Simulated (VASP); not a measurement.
# HfPtSe2S2 (an interface model) in VASP: relaxation of the atoms with PBE+D3(BJ)

Aim: the relaxation of the atoms of HfPtSe2S2 (an interface model) with PBE+D3(BJ).

Program: VASP 6.6.1. These are calculated values, not measurements. Logs are shortened: lines on timing, memory, paths and dates and some standing lists are left out, and cuts for length are marked.

## Step 1: The cell of the first run

The cell holds layers of an interface, 6 atoms: a = 3.618 Å, b = 3.618 Å, c = 23.700 Å, α = 90.00°, β = 90.00°, γ = 120.00°.

## Step 2: Relaxation of the atoms, PBE+D3(BJ)

INCAR

```
SYSTEM = HfPtSe2S2
ALGO = Normal
DIPOL = 0.5 0.5 0.503
EDIFF = 1E-7
EDIFFG = -0.006
ENCUT = 450
GGA = PE
GGA_COMPAT = .False.
IBRION = 2
IDIPOL = 3
ISIF = 2
ISMEAR = 0
IVDW = 12
LASPH = .True.
LCHARG = .False.
LDIPOL = .True.
LREAL = .False.
LWAVE = .False.
NELM = 120
NELMDL = -8
NELMIN = 4
NSW = 90
PREC = Accurate
SIGMA = 0.04
```

KPOINTS

```
k-points
0
Gamma
  12 12 1
  0 0 0
```

POSCAR

```
HfPtSe2S2
1.0
    3.6178544676      0.0000000000      0.0000000000
   -1.8089272338      3.1331538605      0.0000000000
    0.0000000000      0.0000000000     23.7000000000
S Hf Se Pt
2 1 2 1
Selective dynamics
Direct
    0.3333330000      0.6666670000      0.3164556962  F F T
    0.6666670000      0.3333330000      0.4379746835  T T T
    0.0000000000      0.0000000000      0.3772151899  T T T
    0.0000000000      0.0000000000      0.5729957806  F F T
    0.3333330000      0.6666670000      0.6835443038  T T T
    0.6666670000      0.3333330000      0.6282700422  T T T
```

Potentials or basis: VASP PAW PBE potentials, release 64 (S, Hf_pv, Se, Pt).

On the command line:

```
$ cat potpaw_PBE.64/S/POTCAR potpaw_PBE.64/Hf_pv/POTCAR potpaw_PBE.64/Se/POTCAR potpaw_PBE.64/Pt/POTCAR > POTCAR
$ mpirun -np 1 vasp_std > vasp.out
```

OUTCAR:

```text
SYSTEM = HfPtSe2S2
   EDIFF = 1E-7
   EDIFFG = -0.006
   ENCUT = 450
   GGA = PE
   IBRION = 2
   ISIF = 2
   ISMEAR = 0
   IVDW = 12
   LASPH = .True.
   LREAL = .False.
   NELM = 120
   NELMDL = -8
   NELMIN = 4
   NSW = 90
   PREC = Accurate
 IVDW          = 12

 ion  position               nearest neighbor table
   1  0.333  0.667  0.316-   3 2.54   3 2.54   3 2.54
   2  0.667  0.333  0.438-   3 2.54   3 2.54   3 2.54
   3  0.000  0.000  0.377-   2 2.54   1 2.54   2 2.54   1 2.54   2 2.54   1 2.54
   4  0.000  0.000  0.573-   6 2.47   6 2.47   6 2.47
   5  0.333  0.667  0.684-   6 2.47   6 2.47   6 2.47
   6  0.667  0.333  0.628-   5 2.47   4 2.47   5 2.47   4 2.47   4 2.47   5 2.47

  LATTYP: Found a hexagonal cell.
 ALAT       =     3.6178544676
 C/A-ratio  =     6.5508439359

  Lattice vectors:

 A1 = (   3.6178544676,   0.0000000000,   0.0000000000)
 A2 = (  -1.8089272338,   3.1331538605,   0.0000000000)
 A3 = (   0.0000000000,   0.0000000000,  23.7000000000)

Analysis of symmetry for initial positions (statically):
=====================================================================
 Subroutine PRICEL returns:
 Original cell was already a primitive cell.

 Routine SETGRP: Setting up the symmetry group for a
 hexagonal supercell.

 Subroutine GETGRP returns: Found  6 space group operations
 (whereof  6 operations were pure point group operations)
 out of a pool of 24 trial point group operations.

The static configuration has the point symmetry C_3v.

Analysis of symmetry for dynamics (positions and initial velocities):
=====================================================================
 Subroutine PRICEL returns:
 Original cell was already a primitive cell.

 Routine SETGRP: Setting up the symmetry group for a
 hexagonal supercell.

 Subroutine GETGRP returns: Found  6 space group operations
 (whereof  6 operations were pure point group operations)
 out of a pool of 24 trial point group operations.

The dynamic configuration has the point symmetry C_3v.

Analysis of constrained symmetry for selective dynamics:
=====================================================================
 Subroutine PRICEL returns:
 Original cell was already a primitive cell.

 Routine SETGRP: Setting up the symmetry group for a
 hexagonal supercell.

 Subroutine GETGRP returns: Found  6 space group operations
 (whereof  6 operations were pure point group operations)
 out of a pool of 24 trial point group operations.

The constrained configuration has the point symmetry C_3v.

 Subroutine INISYM returns: Found  6 space group operations
 (whereof  6 operations are pure point group operations),
 and found     1 'primitive' translations

----------------------------------------------------------------------------------------

                                     Primitive cell

  volume of cell :     268.6465

  direct lattice vectors                    reciprocal lattice vectors
     3.617854468  0.000000000  0.000000000     0.276406917  0.159583609  0.000000000
    -1.808927234  3.133153861  0.000000000     0.000000000  0.319167218  0.000000000
     0.000000000  0.000000000 23.700000000     0.000000000  0.000000000  0.042194093

  length of vectors
     3.617854468  3.617854454 23.700000000     0.319167216  0.319167218  0.042194093

  position of ions in fractional coordinates (direct lattice)
     0.333333000  0.666667000  0.316455696
     0.666667000  0.333333000  0.437974684
     0.000000000  0.000000000  0.377215190
     0.000000000  0.000000000  0.572995781
     0.333333000  0.666667000  0.683544304
     0.666667000  0.333333000  0.628270042

  ion indices of the primitive-cell ions
   primitive index   ion index
                 1           1
                 2           2
                 3           3
                 4           4
                 5           5
                 6           6

----------------------------------------------------------------------------------------

 KPOINTS: k-points

Automatic generation of k-mesh.
 Grid dimensions read from file:
 generate k-points for:   12   12    1

 Generating k-lattice:

  Cartesian coordinates                     Fractional coordinates (reciprocal lattice)
     0.023033910  0.013298634  0.000000000     0.083333333  0.000000000  0.000000000
     0.000000000  0.026597268  0.000000000     0.000000000  0.083333333  0.000000000
     0.000000000  0.000000000  0.042194093     0.000000000  0.000000000  1.000000000

  Length of vectors
     0.026597268  0.026597268  0.042194093

  Shift w.r.t. Gamma in fractional coordinates (k-lattice)
     0.000000000  0.000000000  0.000000000

 Subroutine IBZKPT returns following result:
 ===========================================

 Found     19 irreducible k-points:

 Following reciprocal coordinates:
            Coordinates               Weight
  0.000000  0.000000  0.000000      1.000000
  0.083333 -0.000000  0.000000      6.000000
  0.166667 -0.000000  0.000000      6.000000
  0.250000 -0.000000  0.000000      6.000000
  0.333333 -0.000000  0.000000      6.000000
  0.416667 -0.000000  0.000000      6.000000
[... 11 lines left out ...]
  0.333333  0.250000  0.000000     12.000000
  0.333333  0.333333  0.000000      2.000000
   k-points           NKPTS =     19   k-points in BZ     NKDIM =     19   number of bands    NBANDS=     26
   number of dos      NEDOS =    301   number of ions     NIONS =      6
   total plane-waves  NPLWV = 131712
   dimension x,y,z NGX =    28 NGY =   28 NGZ =  168
   dimension x,y,z NGXF=    56 NGYF=   56 NGZF=  336
   ions per type =               2   1   2   1
   NGX,Y,Z   is equivalent  to a cutoff of  12.87, 12.87, 11.78 a.u.
   NGXF,Y,Z  is equivalent  to a cutoff of  25.73, 25.73, 23.57 a.u.
 SYSTEM =  HfPtSe2S2
   PREC   = accura    normal or accurate (medium, high low for compatibility)
   ISTART =      0    job   : 0-new  1-cont  2-samecut
   ICHARG =      2    charge: 1-file 2-atom 10-const
   ISPIN  =      1    spin polarized calculation?
   LNONCOLLINEAR =      F non collinear calculations
   LSORBIT =      F    spin-orbit coupling
   LASPH  =      T    aspherical Exc in radial PAW
   ENCUT  =  450.0 eV  33.07 Ry    5.75 a.u.   6.26  6.26 40.99*2*pi/ulx,y,z
   NELM   =    120;   NELMIN=  4; NELMDL= -8     # of ELM steps
   EDIFF  = 0.1E-06   stopping-criterion for ELM
   LREAL  =      F    real-space projection
   EDIFFG = -.6E-02   stopping-criterion for IOM
   NSW    =     90    number of steps for IOM
   IBRION =      2    ionic relax: 0-MD 1-quasi-New 2-CG
   NFREE  =      1    steps in history (QN), initial steepest desc. (CG)
   ISIF   =      2    stress and relaxation
   ISYM   =      2    0-nonsym 1-usesym 2-fastsym
   POTIM  = 0.5000    time-step for ionic-motion
   TEBEG  =    0.0;   TEEND  =   0.0 temperature during run
   PSTRESS=    0.0 pullay stress
   NELECT =      44.0000    total number of electrons
   NUPDOWN=      -1.0000    fix difference up-down
   EMIN   =  10.00;   EMAX   =-10.00  energy-range for DOS
   EFERMI =   0.00;   METHOD = LEGACY
   ISMEAR =     0;   SIGMA  =   0.04  broadening in eV -4-tet -1-fermi 0-gaus
   EFERMI_NEDOS =   21; number of points for ismear=-14 and -15
   IALGO  =     38    algorithm
   IMIX   =      4    mixing-type and parameters
     AMIX     =   0.40;   BMIX     =  1.00
     AMIX_MAG =   1.60;   BMIX_MAG =  1.00
  volume/ion in A,a.u.               =      44.77       302.15
  Fermi-wavevector in a.u.,A,eV,Ry     =   0.895706  1.692638 10.915800  0.802289
  Thomas-Fermi vector in A             =   2.018072
   LORBIT       =      0    0 simple, 1 ext, 2 COOP (PROOUT), +10 PAW based schemes
   GGA     = PE    functional components
   LHFCALC =     F    Hartree Fock is set to
   AEXX    =    0.0000 exact exchange contribution
   IVDW    =    12    specifies the selected vdW correction
   LEPSILON=     F    determine dielectric tensor
   LRPA    =     F    only Hartree local field effects (RPA)
 conjugate gradient relaxation of ions
 non-spin polarized calculation
 Gauss-broadening in eV      SIGMA  =   0.04
  energy-cutoff  :      450.00
  volume of cell :      268.65
 maximum number of plane-waves:      5851
 NGX is ok and might be reduce to    28
   NGX = 13   NGY = 13   NGZ = 81

 dipolmoment           0.000000      0.000000      0.000075 electrons x Angstroem

--------------------------------------- Ionic step        1  -------------------------------------------

 number of electron      44.0000002 magnetization

 Free energy of the ion-electron system (eV)
  ---------------------------------------------------
  ext. energy  EPLUGINS =         0.00000000
  ---------------------------------------------------
  free energy    TOTEN  =       -37.03528186 eV

  energy without entropy =      -37.03528186  energy(sigma->0) =      -37.03528186

------------------------ aborting loop because EDIFF is reached ----------------------------------------

 Edisp (eV)   -1.93266

 E8    (eV) :    -0.8575
[... 117 lines left out ...]
  FREE ENERGIE OF THE ION-ELECTRON SYSTEM (eV)
  ---------------------------------------------------
  free  energy   TOTEN  =       -39.0251464457 eV

  energy  without entropy=      -39.0251464457  energy(sigma->0) =      -39.02514645

 vacuum level on the upper side and lower side of the slab       (xc-potential included)        -0.025         0.010

[... ionic steps 4 to 19 ...]

--------------------------------------- Ionic step       20  -------------------------------------------

 number of electron      44.0000000 magnetization

------------------------ aborting loop because EDIFF is reached ----------------------------------------
[... 83 lines left out ...]
--------------------------------------- Ionic step       22  -------------------------------------------

 number of electron      44.0000000 magnetization

 dipolmoment           0.000000      0.000000     -0.004554 electrons x Angstroem

 Free energy of the ion-electron system (eV)
  ---------------------------------------------------
  ext. energy  EPLUGINS =         0.00000000
  ---------------------------------------------------
  free energy    TOTEN  =       -37.07152493 eV

  energy without entropy =      -37.07152493  energy(sigma->0) =      -37.07152493

 E-fermi :  -0.4159     XC(G=0):  -5.2940

 val. band max:       -0.5990321805   @ k =   0.0833  -0.0000   0.0000
 cond. band min:      -0.2062814672   @ k =   0.5000  -0.0000   0.0000
 fundamental gap:      0.3927507133
 Fermi energy:        -0.4158705304

 k-point     1 :       0.0000    0.0000    0.0000
  band No.  band energies     occupation
      1     -32.0730      2.00000
      2     -31.9565      2.00000
      3     -31.9565      2.00000
      4     -14.9675      2.00000
      5     -14.3277      2.00000
      6     -13.2938      2.00000
[... 540 lines left out ...]
     25       1.4385      0.00000
     26       2.1816      0.00000

------------------------ aborting loop because EDIFF is reached ----------------------------------------

 vacuum level on the upper side and lower side of the slab       (xc-potential included)        -0.092        -0.021

 Edisp (eV)   -1.95828

 E8    (eV) :    -0.8693

  FORCE on cell =-STRESS in cart. coord.  units (eV):
  Direction    XX          YY          ZZ          XY          YZ          ZX
  --------------------------------------------------------------------------------------
  -------------------------------------------------------------------------------------
  Total       1.43368     1.43368    -0.05711     0.00000     0.00000    -0.00000
  in kB       8.55033     8.55033    -0.34058     0.00000     0.00000    -0.00000
  external pressure =        5.59 kB  Pullay stress =        0.00 kB
[... 21 lines left out ...]
  FREE ENERGIE OF THE ION-ELECTRON SYSTEM (eV)
  ---------------------------------------------------
  free  energy   TOTEN  =       -39.0298027912 eV

  energy  without entropy=      -39.0298027912  energy(sigma->0) =      -39.02980279

 reached required accuracy - stopping structural energy minimisation

 vacuum level on the upper side and lower side of the slab         4.799         4.871
```

It took 70 min on 1 thread of Intel Xeon 8259CL, shared host; peak memory 0.49 GiB.

Results:

| Property | Result |
| --- | --- |
| Free energy | -39.0298 eV |
| Energy gained by relaxing | 10.3 meV/atom |
| Ionic steps | 22 |
| Band gap on the k mesh | 0.39 eV (least direct gap 1.15 eV) |
| Dispersion energy per atom | -0.326 eV |

Step by step:
```tsv
step	energy change (eV)	largest force on free atoms (eV/Å)	pressure (GPa)
1	0.0000	0.8746	1.78
2	-0.0498	0.3282	0.91
3	-0.0572	0.0386	0.43
4	-0.0572	0.0408	0.46
5	-0.0573	0.0276	0.46
6	-0.0574	0.0703	0.46
7	-0.0575	0.0694	0.45
8	-0.0577	0.0653	0.45
9	-0.0581	0.0574	0.44
10	-0.0589	0.0419	0.41
11	-0.0599	0.0697	0.37
12	-0.0596	0.1558	0.28
13	-0.0601	0.1060	0.33
14	-0.0603	0.1010	0.34
15	-0.0609	0.0866	0.38
16	-0.0615	0.0572	0.45
17	-0.0612	0.1191	0.59
18	-0.0617	0.0596	0.50
19	-0.0618	0.0211	0.53
20	-0.0619	0.0105	0.55
21	-0.0619	0.0095	0.55
22	-0.0619	0.0050	0.56
```

Final structure:
```cif
data_structure
_symmetry_space_group_name_H-M 'P 1'
_symmetry_Int_Tables_number 1
_cell_length_a 3.6179
_cell_length_b 3.6179
_cell_length_c 23.7000
_cell_angle_alpha 90.000
_cell_angle_beta 90.000
_cell_angle_gamma 120.000
_cell_volume 268.65
loop_
_atom_site_label
_atom_site_type_symbol
_atom_site_fract_x
_atom_site_fract_y
_atom_site_fract_z
_atom_site_occupancy
S1 S 0.33333 0.66667 0.31935 1
S2 S 0.66667 0.33333 0.44160 1
Hf1 Hf 0.00000 0.00000 0.38052 1
Se1 Se 0.00000 0.00000 0.56708 1
Se2 Se 0.33333 0.66667 0.68300 1
Pt1 Pt 0.66667 0.33333 0.62490 1
```

Caveat: spin-orbit coupling is left out, which moves the levels of the heavy elements.
